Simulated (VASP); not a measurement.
The system is Mg7CoS8.

```
Co Mg S
1.0
     0.00000    5.20330    5.20330
     5.20330    0.00000    5.20330
     5.20330    5.20330    0.00000
Co Mg S
1 7 8
Direct
  0.00000 0.00000 0.00000
  0.00000 0.00000 0.50000
  0.00000 0.50000 0.00000
  0.00000 0.50000 0.50000
  0.50000 0.00000 0.00000
  0.50000 0.00000 0.50000
  0.50000 0.50000 0.00000
  0.50000 0.50000 0.50000
  0.25000 0.25000 0.25000
  0.25000 0.25000 0.75000
  0.25000 0.75000 0.25000
  0.25000 0.75000 0.75000
  0.75000 0.25000 0.25000
  0.75000 0.25000 0.75000
  0.75000 0.75000 0.25000
  0.75000 0.75000 0.75000
```

| Quantity | Value |
| --- | --- |
| Program | VASP 6.6.1 |
| Task | relaxation of the atoms |
| Functional | PBEsol |
| Potentials or basis | VASP PAW PBE potentials, release 64 (Co, Mg, S) |
| Cutoff | 520 eV |
| k mesh | 3 × 3 × 3 |
| Occupations | gaussian, width 0.05 eV |
| Spin | collinear spin, ferromagnetic start |
| Starting moments | [3.0, 0.0, 0.0, 0.0, 0.0, 0.0, 0.0, 0.0, 0.0, 0.0, 0.0, 0.0, 0.0, 0.0, 0.0, 0.0] μB |
| Hubbard terms | Co d U = 4.0 eV |

At the start: pressure -2.7 GPa; volume 17.61 Å³/atom.

Task: Where does the relaxation end?

Result: Over 3 steps the energy falls by 3.9 meV/atom at a fixed cell; space group Fm-3m (No. 225, to 0.1 Å) before and after; moment 2.10 μB per cell.

The path:
```tsv
step	energy change (eV)	largest force (eV/Å)	pressure (GPa)
1	0.0000	0.3939	-2.74
2	-0.0368	0.2522	-2.81
3	-0.0620	0.0041	-2.82
```

Final structure:
```xyz
16
Lattice="0.0000 5.2033 5.2033 5.2033 0.0000 5.2033 5.2033 5.2033 0.0000" Properties=species:S:1:pos:R:3 pbc="T T T"
Co    0.0000    0.0000    0.0000
Mg    2.6016    2.6016    0.0000
Mg    2.6016    0.0000    2.6016
Mg    5.2033    2.6016    2.6016
Mg    0.0000    2.6016    2.6016
Mg    2.6016    5.2033    2.6016
Mg    2.6016    2.6016    5.2033
Mg    5.2033    5.2033    5.2033
S     2.6016    2.6016    2.6016
S     5.2033    5.2033    2.5488
S     5.2033    2.5488    5.2033
S     7.8578    5.2033    5.2033
S     2.5488    5.2033    5.2033
S     5.2033    7.8578    5.2033
S     5.2033    5.2033    7.8578
S     7.8049    7.8049    7.8049
```

Caveat: the PAW data sets were made with another functional, which shifts forces and pressure a little; a cell with one magnetic atom can't hold antiferromagnetic order, which such compounds often take.

Cost: the PBEsol+U relaxation behind this (16 atoms in its input) needed 3.8 min of wall time on 2 MPI ranks of Intel Xeon 6975P-C (Granite Rapids). Command: `mpirun -np 2 vasp_std > vasp.out`. The host was shared, so the time is rough.
